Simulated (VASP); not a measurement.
# Ge6BiP3 (Fm-3m) in VASP: further runs, part 2 of 2

VASP 6.6.1. Earlier steps stand in the parts before.

## 3. Single point, PBE

This run uses another cell than the first one, of 26.71 Å³/atom.

File INCAR:

```
SYSTEM = Ge6BiP3
PREC = Accurate ; ENCUT = 520
EDIFF = 1E-6 ; ISMEAR = 0
SIGMA = 0.1 ; LREAL = .FALSE.
LASPH = .TRUE. ; NELM = 100
ALGO = Normal ; ISIF = 2
LWAVE = .FALSE. ; LCHARG = .FALSE.
GGA = PE ; NBANDS = 68
```

File KPOINTS:

```
regular mesh
0
G
  4 4 4
  0 0 0
```

File POSCAR:

```
Ge6BiP3
1.0
    0.0000000000      5.1115548053      5.1115548053
    5.1115548053      0.0000000000      5.1115548053
    5.1115548053      5.1115548053      0.0000000000
Ge Bi P
6 1 3
Direct
    0.7297045156      0.2702954844      0.2702954844
    0.2702954844      0.2702954844      0.7297045156
    0.2702954844      0.7297045156      0.7297045156
    0.2702954844      0.7297045156      0.2702954844
    0.7297045156      0.2702954844      0.7297045156
    0.7297045156      0.7297045156      0.2702954844
    0.0000000000      0.0000000000      0.0000000000
    0.7500000000      0.7500000000      0.7500000000
    0.2500000000      0.2500000000      0.2500000000
    0.5000000000      0.5000000000      0.5000000000
```

Potentials or basis: VASP PAW PBE potentials, release 64 (Ge_d, Bi_d, P).

Run with:

```console
cat potpaw_PBE.64/Ge_d/POTCAR potpaw_PBE.64/Bi_d/POTCAR potpaw_PBE.64/P/POTCAR > POTCAR
mpirun -np 1 vasp_std > vasp.out
```

OUTCAR:

```text
SYSTEM = Ge6BiP3
   PREC = Accurate
   ENCUT = 520
   EDIFF = 1E-6
   ISMEAR = 0
   LREAL = .FALSE.
   LASPH = .TRUE.
   NELM = 100
   ISIF = 2
   GGA = PE

 ion  position               nearest neighbor table
   1  0.730  0.270  0.270-  10 2.35   7 2.76
   2  0.270  0.270  0.730-  10 2.35   7 2.76
   3  0.270  0.730  0.730-  10 2.35   7 2.76
   4  0.270  0.730  0.270-  10 2.35   7 2.76
   5  0.730  0.270  0.730-  10 2.35   7 2.76
   6  0.730  0.730  0.270-  10 2.35   7 2.76
   7  0.000  0.000  0.000-   1 2.76   2 2.76   3 2.76   4 2.76   5 2.76   6 2.76
   8  0.750  0.750  0.750-
   9  0.250  0.250  0.250-
  10  0.500  0.500  0.500-   1 2.35   2 2.35   3 2.35   4 2.35   5 2.35   6 2.35

  LATTYP: Found a face centered cubic cell.
 ALAT       =    10.2231096106

  Lattice vectors:

 A1 = (   0.0000000000,   5.1115548053,   5.1115548053)
 A2 = (   5.1115548053,   0.0000000000,   5.1115548053)
 A3 = (   5.1115548053,   5.1115548053,   0.0000000000)

Analysis of symmetry for initial positions (statically):
=====================================================================
 Subroutine PRICEL returns:
 Original cell was already a primitive cell.

 Routine SETGRP: Setting up the symmetry group for a
 face centered cubic supercell.

 Subroutine GETGRP returns: Found 48 space group operations
 (whereof 48 operations were pure point group operations)
 out of a pool of 48 trial point group operations.

The static configuration has the point symmetry O_h .

Analysis of symmetry for dynamics (positions and initial velocities):
=====================================================================
 Subroutine PRICEL returns:
 Original cell was already a primitive cell.

 Routine SETGRP: Setting up the symmetry group for a
 face centered cubic supercell.

 Subroutine GETGRP returns: Found 48 space group operations
 (whereof 48 operations were pure point group operations)
 out of a pool of 48 trial point group operations.

The dynamic configuration has the point symmetry O_h .

 Subroutine INISYM returns: Found 48 space group operations
 (whereof 48 operations are pure point group operations),
 and found     1 'primitive' translations

----------------------------------------------------------------------------------------

                                     Primitive cell

  volume of cell :     267.1093

  direct lattice vectors                    reciprocal lattice vectors
     0.000000000  5.111554805  5.111554805    -0.097817595  0.097817595  0.097817595
     5.111554805  0.000000000  5.111554805     0.097817595 -0.097817595  0.097817595
     5.111554805  5.111554805  0.000000000     0.097817595  0.097817595 -0.097817595

  length of vectors
     7.228830130  7.228830130  7.228830130     0.169425045  0.169425045  0.169425045

  position of ions in fractional coordinates (direct lattice)
     0.729704516  0.270295484  0.270295484
     0.270295484  0.270295484  0.729704516
     0.270295484  0.729704516  0.729704516
     0.270295484  0.729704516  0.270295484
     0.729704516  0.270295484  0.729704516
     0.729704516  0.729704516  0.270295484
     0.000000000  0.000000000  0.000000000
     0.750000000  0.750000000  0.750000000
     0.250000000  0.250000000  0.250000000
     0.500000000  0.500000000  0.500000000

  ion indices of the primitive-cell ions
[... 49 lines left out ...]
   number of dos      NEDOS =    301   number of ions     NIONS =     10
   total plane-waves  NPLWV = 157464
   dimension x,y,z NGX =    54 NGY =   54 NGZ =   54
   dimension x,y,z NGXF=   108 NGYF=  108 NGZF=  108
   ions per type =               6   1   3
   NGX,Y,Z   is equivalent  to a cutoff of  12.42, 12.42, 12.42 a.u.
   NGXF,Y,Z  is equivalent  to a cutoff of  24.84, 24.84, 24.84 a.u.
 SYSTEM =  Ge6BiP3
   PREC   = accura    normal or accurate (medium, high low for compatibility)
   ISTART =      0    job   : 0-new  1-cont  2-samecut
   ICHARG =      2    charge: 1-file 2-atom 10-const
   ISPIN  =      1    spin polarized calculation?
   LNONCOLLINEAR =      F non collinear calculations
   LSORBIT =      F    spin-orbit coupling
   LASPH  =      T    aspherical Exc in radial PAW
   ENCUT  =  520.0 eV  38.22 Ry    6.18 a.u.  13.44 13.44 13.44*2*pi/ulx,y,z
   NELM   =    100;   NELMIN=  2; NELMDL= -5     # of ELM steps
   EDIFF  = 0.1E-05   stopping-criterion for ELM
   LREAL  =      F    real-space projection
   EDIFFG = 0.1E-04   stopping-criterion for IOM
   NSW    =      0    number of steps for IOM
   IBRION =     -1    ionic relax: 0-MD 1-quasi-New 2-CG
   NFREE  =      0    steps in history (QN), initial steepest desc. (CG)
   ISIF   =      2    stress and relaxation
   ISYM   =      2    0-nonsym 1-usesym 2-fastsym
   POTIM  = 0.5000    time-step for ionic-motion
   TEBEG  =    0.0;   TEEND  =   0.0 temperature during run
   PSTRESS=    0.0 pullay stress
   NELECT =     114.0000    total number of electrons
   NUPDOWN=      -1.0000    fix difference up-down
   EMIN   =  10.00;   EMAX   =-10.00  energy-range for DOS
   EFERMI =   0.00;   METHOD = LEGACY
   ISMEAR =     0;   SIGMA  =   0.10  broadening in eV -4-tet -1-fermi 0-gaus
   EFERMI_NEDOS =   21; number of points for ismear=-14 and -15
   IALGO  =     38    algorithm
   IMIX   =      4    mixing-type and parameters
     AMIX     =   0.40;   BMIX     =  1.00
     AMIX_MAG =   1.60;   BMIX_MAG =  1.00
  volume/ion in A,a.u.               =      26.71       180.25
  Fermi-wavevector in a.u.,A,eV,Ry     =   1.232575  2.329229 20.670537  1.519242
  Thomas-Fermi vector in A             =   2.367340
   LORBIT       =      0    0 simple, 1 ext, 2 COOP (PROOUT), +10 PAW based schemes
   GGA     = PE    functional components
   LHFCALC =     F    Hartree Fock is set to
   AEXX    =    0.0000 exact exchange contribution
   IVDW    =     0    specifies the selected vdW correction
   LEPSILON=     F    determine dielectric tensor
   LRPA    =     F    only Hartree local field effects (RPA)
 non-spin polarized calculation
 Gauss-broadening in eV      SIGMA  =   0.10
  energy-cutoff  :      520.00
  volume of cell :      267.11
 maximum number of plane-waves:      7239
 NGX is ok and might be reduce to    54

 number of electron     114.0000015 magnetization

 Free energy of the ion-electron system (eV)
  ---------------------------------------------------
  ext. energy  EPLUGINS =         0.00000000
  ---------------------------------------------------
  free energy    TOTEN  =       -36.53875591 eV

  energy without entropy =      -36.52016494  energy(sigma->0) =      -36.52946043

 E-fermi :   4.0614     XC(G=0):  -9.3535

 val. band max:        3.9768283857   @ k =   0.5000   0.2500   0.0000
 cond. band min:       4.1624637180   @ k =   0.5000   0.5000   0.0000
 fundamental gap:      0.1856353323
 Fermi energy:         4.0613576207

 k-point     1 :       0.0000    0.0000    0.0000
  band No.  band energies     occupation
      1     -21.0288      2.00000
      2     -21.0273      2.00000
      3     -21.0273      2.00000
      4     -21.0256      2.00000
      5     -21.0236      2.00000
      6     -21.0236      2.00000
[... 557 lines left out ...]
     67       5.6789      0.00000
     68       6.5603      0.00000

------------------------ aborting loop because EDIFF is reached ----------------------------------------

  FORCE on cell =-STRESS in cart. coord.  units (eV):
  Direction    XX          YY          ZZ          XY          YZ          ZX
  --------------------------------------------------------------------------------------
  -------------------------------------------------------------------------------------
  Total        0.5335830      0.5335830      0.5335830     -0.0000000      0.0000000      0.0000000
  in kB        3.2005420      3.2005420      3.2005420     -0.0000000      0.0000000      0.0000000
  external PRESSURE =       3.2005420 kB  Pullay stress =       0.0000000 kB

 VOLUME and BASIS-vectors are now :
 -----------------------------------------------------------------------------
  energy-cutoff  :      520.00
  volume of cell :      267.11
      direct lattice vectors                 reciprocal lattice vectors
     0.000000000  5.111554805  5.111554805    -0.097817595  0.097817595  0.097817595
     5.111554805  0.000000000  5.111554805     0.097817595 -0.097817595  0.097817595
     5.111554805  5.111554805  0.000000000     0.097817595  0.097817595 -0.097817595

 POSITION                                       TOTAL-FORCE (eV/Angst)
 -----------------------------------------------------------------------------------
      2.76326      5.11155      5.11155         0.032237      0.000000      0.000000
      5.11155      5.11155      2.76326         0.000000      0.000000      0.032237
      7.45985      5.11155      5.11155        -0.032237      0.000000      0.000000
      5.11155      2.76326      5.11155         0.000000      0.032237      0.000000
      5.11155      7.45985      5.11155         0.000000     -0.032237      0.000000
      5.11155      5.11155      7.45985         0.000000      0.000000     -0.032237
      0.00000      0.00000      0.00000         0.000000      0.000000      0.000000
      7.66733      7.66733      7.66733        -0.000000      0.000000      0.000000
      2.55578      2.55578      2.55578         0.000000      0.000000      0.000000
      5.11155      5.11155      5.11155         0.000000      0.000000      0.000000
 -----------------------------------------------------------------------------------
    total drift:                               -0.000000     -0.000000      0.000000

  FREE ENERGIE OF THE ION-ELECTRON SYSTEM (eV)
  ---------------------------------------------------
  free  energy   TOTEN  =       -36.5387559117 eV

  energy  without entropy=      -36.5201649410  energy(sigma->0) =      -36.52946043
```

It took 3.1 min on 1 thread of Intel Xeon 6975P-C (Granite Rapids), shared host; peak memory 0.44 GiB.

What came out:

```yaml
Free_energy: -36.5388 eV
Pressure: 0.3 GPa
Largest_force: 0.032 eV/Å
Band_gap_on_the_k_mesh: zero (bands 57 and 58 overlap by 1.32 eV)
```

Forces on the atoms (eV/Å):
```
Ge   0.032  0.000  0.000
Ge   0.000  0.000  0.032
Ge  -0.032  0.000  0.000
Ge   0.000  0.032  0.000
Ge   0.000 -0.032  0.000
Ge   0.000  0.000 -0.032
Bi   0.000  0.000  0.000
P    0.000  0.000  0.000
P    0.000  0.000  0.000
P    0.000  0.000  0.000
```

Caveat: spin-orbit coupling is left out, which moves the levels of the heavy elements.

## 4. Single point, PBE

File INCAR:

```
PREC = Accurate
ENCUT = 520
EDIFF = 1E-6
ISMEAR = 0
SIGMA = 0.1
LREAL = F
LASPH = T
NELM = 60
ALGO = Normal
ISIF = 2
LWAVE = F
LCHARG = F
GGA = PE
NBANDS = 68
```

File KPOINTS:

```
Automatic mesh
0
Gamma
  4 4 4
```

File POSCAR:

```
Ge6BiP3
1.0
    0.0000000000      4.4448272800      4.4448272800
    4.4448272800      0.0000000000      4.4448272800
    4.4448272800      4.4448272800      0.0000000000
Ge Bi P
6 1 3
Direct
    0.7970743300      0.2029256700      0.2029256700
    0.2029256700      0.2029256700      0.7970743300
    0.2029256700      0.7970743300      0.7970743300
    0.2029256700      0.7970743300      0.2029256700
    0.7970743300      0.2029256700      0.7970743300
    0.7970743300      0.7970743300      0.2029256700
    0.0000000000      0.0000000000      0.0000000000
    0.7500000000      0.7500000000      0.7500000000
    0.2500000000      0.2500000000      0.2500000000
    0.5000000000      0.5000000000      0.5000000000
```

Potentials or basis: VASP PAW PBE potentials, release 64 (Ge_d, Bi_d, P).

Run with:

```console
cat potpaw_PBE.64/Ge_d/POTCAR potpaw_PBE.64/Bi_d/POTCAR potpaw_PBE.64/P/POTCAR > POTCAR
mpirun -np 1 vasp_std > vasp.out
```

OUTCAR:

```text
PREC = Accurate
   ENCUT = 520
   EDIFF = 1E-6
   ISMEAR = 0
   LREAL = F
   LASPH = T
   NELM = 60
   ISIF = 2
   GGA = PE

 ion  position               nearest neighbor table
   1  0.797  0.203  0.203-   7 1.80   4 2.55   5 2.55   6 2.55   2 2.55  10 2.64
   2  0.203  0.203  0.797-   7 1.80   3 2.55   4 2.55   5 2.55   1 2.55  10 2.64
   3  0.203  0.797  0.797-   7 1.80   4 2.55   5 2.55   6 2.55   2 2.55  10 2.64
   4  0.203  0.797  0.203-   7 1.80   2 2.55   3 2.55   6 2.55   1 2.55  10 2.64
   5  0.797  0.203  0.797-   7 1.80   2 2.55   3 2.55   6 2.55   1 2.55  10 2.64
   6  0.797  0.797  0.203-   7 1.80   3 2.55   4 2.55   5 2.55   1 2.55  10 2.64
   7  0.000  0.000  0.000-   1 1.80   2 1.80   3 1.80   4 1.80   5 1.80   6 1.80
   8  0.750  0.750  0.750-
   9  0.250  0.250  0.250-
  10  0.500  0.500  0.500-   1 2.64   2 2.64   3 2.64   4 2.64   5 2.64   6 2.64

  LATTYP: Found a face centered cubic cell.
 ALAT       =     8.8896545600

  Lattice vectors:

 A1 = (   0.0000000000,   4.4448272800,   4.4448272800)
 A2 = (   4.4448272800,   0.0000000000,   4.4448272800)
 A3 = (   4.4448272800,   4.4448272800,   0.0000000000)

Analysis of symmetry for initial positions (statically):
=====================================================================
 Subroutine PRICEL returns:
 Original cell was already a primitive cell.

 Routine SETGRP: Setting up the symmetry group for a
 face centered cubic supercell.

 Subroutine GETGRP returns: Found 48 space group operations
 (whereof 48 operations were pure point group operations)
 out of a pool of 48 trial point group operations.

The static configuration has the point symmetry O_h .

Analysis of symmetry for dynamics (positions and initial velocities):
=====================================================================
 Subroutine PRICEL returns:
 Original cell was already a primitive cell.

[... 132 lines left out ...]
   LHFCALC =     F    Hartree Fock is set to
   AEXX    =    0.0000 exact exchange contribution
   IVDW    =     0    specifies the selected vdW correction
   LEPSILON=     F    determine dielectric tensor
   LRPA    =     F    only Hartree local field effects (RPA)
 non-spin polarized calculation
 Gauss-broadening in eV      SIGMA  =   0.10
  energy-cutoff  :      520.00
  volume of cell :      175.63
 maximum number of plane-waves:      4766
 NGX is ok and might be reduce to    48

 number of electron     114.0000052 magnetization

 Free energy of the ion-electron system (eV)
  ---------------------------------------------------
  ext. energy  EPLUGINS =         0.00000000
  ---------------------------------------------------
  free energy    TOTEN  =        33.19817038 eV

  energy without entropy =       33.23845299  energy(sigma->0) =       33.21831169

 E-fermi :   8.2362     XC(G=0): -11.1616

 val. band max:        8.2240872697   @ k =  -0.2500   0.5000   0.2500
 cond. band min:       8.3176627603   @ k =  -0.2500   0.5000   0.2500
 fundamental gap:      0.0935754906
 Fermi energy:         8.2361670041

 k-point     1 :       0.0000    0.0000    0.0000
  band No.  band energies     occupation
      1     -25.6307      2.00000
      2     -25.6307      2.00000
      3     -23.6749      2.00000
      4     -23.6749      2.00000
      5     -23.6749      2.00000
      6     -20.4201      2.00000
[... 557 lines left out ...]
     67      11.5522      0.00000
     68      13.5591      0.00000

------------------------ aborting loop because EDIFF is reached ----------------------------------------

  FORCE on cell =-STRESS in cart. coord.  units (eV):
  Direction    XX          YY          ZZ          XY          YZ          ZX
  --------------------------------------------------------------------------------------
  -------------------------------------------------------------------------------------
  Total      157.2776009    157.2776009    157.2776009     -0.0000000      0.0000000      0.0000000
  in kB     1434.7716740   1434.7716740   1434.7716740     -0.0000000      0.0000000      0.0000000
  external PRESSURE =    1434.7716740 kB  Pullay stress =       0.0000000 kB

 VOLUME and BASIS-vectors are now :
 -----------------------------------------------------------------------------
  energy-cutoff  :      520.00
  volume of cell :      175.63
      direct lattice vectors                 reciprocal lattice vectors
     0.000000000  4.444827280  4.444827280    -0.112490310  0.112490310  0.112490310
     4.444827280  0.000000000  4.444827280     0.112490310 -0.112490310  0.112490310
     4.444827280  4.444827280  0.000000000     0.112490310  0.112490310 -0.112490310

 POSITION                                       TOTAL-FORCE (eV/Angst)
 -----------------------------------------------------------------------------------
      1.80394      4.44483      4.44483        46.125408     -0.000000      0.000000
      4.44483      4.44483      1.80394         0.000000     -0.000000     46.125408
      7.08572      4.44483      4.44483       -46.125408     -0.000000      0.000000
      4.44483      1.80394      4.44483         0.000000     46.125408      0.000000
      4.44483      7.08572      4.44483         0.000000    -46.125408      0.000000
      4.44483      4.44483      7.08572         0.000000     -0.000000    -46.125408
      0.00000      0.00000      0.00000         0.000000     -0.000000      0.000000
      6.66724      6.66724      6.66724         0.000000     -0.000000      0.000000
      2.22241      2.22241      2.22241        -0.000000     -0.000000     -0.000000
      4.44483      4.44483      4.44483         0.000000     -0.000000      0.000000
 -----------------------------------------------------------------------------------
    total drift:                               -0.000000     -0.000000      0.000000

  FREE ENERGIE OF THE ION-ELECTRON SYSTEM (eV)
  ---------------------------------------------------
  free  energy   TOTEN  =        33.1981703844 eV

  energy  without entropy=       33.2384529885  energy(sigma->0) =       33.21831169
```

OSZICAR:

```text
N       E                     dE             d eps       ncg     rms          rms(c)
DAV:   1     0.173187957773E+04    0.17319E+04   -0.49796E+04  1316   0.436E+03
DAV:   2     0.384232766913E+03   -0.13476E+04   -0.13045E+04  1088   0.113E+03
DAV:   3     0.671448003392E+02   -0.31709E+03   -0.30549E+03  1144   0.298E+02
DAV:   4     0.318762436141E+02   -0.35269E+02   -0.33683E+02  1288   0.108E+02
DAV:   5     0.300232727940E+02   -0.18530E+01   -0.18167E+01  1304   0.235E+01    0.146E+01
DAV:   6     0.321346434172E+02    0.21114E+01   -0.23309E+00  1744   0.109E+01    0.821E+00
DAV:   7     0.329880432291E+02    0.85340E+00   -0.79463E-01  1700   0.654E+00    0.304E+00
DAV:   8     0.331931262828E+02    0.20508E+00   -0.20375E-01  1640   0.343E+00    0.491E-01
DAV:   9     0.331981210236E+02    0.49947E-02   -0.31464E-02  1516   0.138E+00    0.291E-01
DAV:  10     0.331981924133E+02    0.71390E-04   -0.12805E-02  1552   0.561E-01    0.117E-01
DAV:  11     0.331981871969E+02   -0.52163E-05   -0.16466E-03  1340   0.308E-01    0.534E-02
DAV:  12     0.331981754157E+02   -0.11781E-04   -0.12830E-04  1464   0.745E-02    0.110E-02
DAV:  13     0.331981683547E+02   -0.70610E-05   -0.20044E-05  1364   0.583E-02    0.327E-03
DAV:  14     0.331981695354E+02    0.11806E-05   -0.25227E-06   944   0.107E-02    0.163E-03
DAV:  15     0.331981703844E+02    0.84907E-06   -0.21973E-07   676   0.482E-03
   1 F= 0.33198170E+02 E0= 0.33218312E+02  d E =-.402826E-01
```

stdout:

```text
POSCAR found type information on POSCAR GeBiP
 POSCAR found :  3 types and      10 ions
 scaLAPACK will be used
 LDA part: xc-table for (Slater+PW92), standard interpolation
 POSCAR, INCAR and KPOINTS ok, starting setup
 FFT: planning ... GRIDC
 FFT: planning ... GRID_SOFT
 FFT: planning ... GRID
 WAVECAR not read
 entering main loop
```

Run time: 3.3 min. Hardware: 1 thread of AMD EPYC 7R43 (Zen 3), shared host; peak memory 0.31 GiB.

Results:

```
Free energy            : 33.1982 eV
Pressure               : 143.5 GPa
Largest force          : 46.125 eV/Å
Band gap on the k mesh : zero (bands 57 and 58 overlap by 0.94 eV)
```

Forces in eV/Å, atoms in the order of the input:
```
Ge   46.125   0.000   0.000
Ge    0.000   0.000  46.125
Ge  -46.125   0.000   0.000
Ge    0.000  46.125   0.000
Ge    0.000 -46.125   0.000
Ge    0.000   0.000 -46.125
Bi    0.000   0.000   0.000
P     0.000   0.000   0.000
P     0.000   0.000   0.000
P     0.000   0.000   0.000
```

Caveat: atoms lie so close that the PAW spheres overlap strongly, which falsifies energies and pressures; the cell stands under pressure; spin-orbit coupling is left out, which moves the levels of the heavy elements; forces of over 1 eV/Å act on the atoms, so gaps and moduli don't describe the material at rest.

The gap in the log of VASP goes by the Fermi energy; the results here count the filled bands.